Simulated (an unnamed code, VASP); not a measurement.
**Fe in VASP and in the unnamed code**

```
CELL_PARAMETERS angstrom
-1.34982 1.34982 1.34982
1.34982 -1.34982 1.34982
1.34982 1.34982 -1.34982
ATOMIC_POSITIONS crystal
Fe 0.00000 0.00000 0.00000
```

Alike in both runs: task single point; functional LDA; k mesh 16 × 16 × 16; occupations gaussian, width 0.03 eV; no spin polarisation.

|  | VASP | unnamed code |
| --- | --- | --- |
| version | VASP 6.6.1 | unnamed code |
| potentials or method | VASP PAW LDA potentials, release 64 (Fe), cutoff 600 eV | plane waves (420 eV) with PAW, scalar-relativistic |
| valence electrons in the cell | 8 | 16 |

|  | VASP | unnamed code | unnamed code less VASP |
| --- | --- | --- | --- |
| pressure (GPa) | -1.5 | -1.1 | +0.37 |

LDA's correlation is that of Perdew and Zunger in VASP and of Perdew and Wang (1992) in the unnamed code. VASP's potentials hold 8 valence electrons a cell and the unnamed code's 16, so a difference there can come from the potentials and not from the codes.

Run times:

|  | VASP | unnamed code |
| --- | --- | --- |
| wall time | not given | 0.67 s |
| run on | 1 core | 2 threads |
| processor | Intel Xeon 6975P-C (Granite Rapids) | Arm Neoverse V2 |
| launch command | `mpirun -np 1 vasp_std > vasp.out` | `dft run input.yaml --threads 2 --pin off --max-ram 5120MiB --backend cpu --events-out ev --progress --plain --runs-dir out` |

Each run was timed once on a shared host, so it is rough. A run may also have computed things that aren't shown. The unnamed code was a development build.
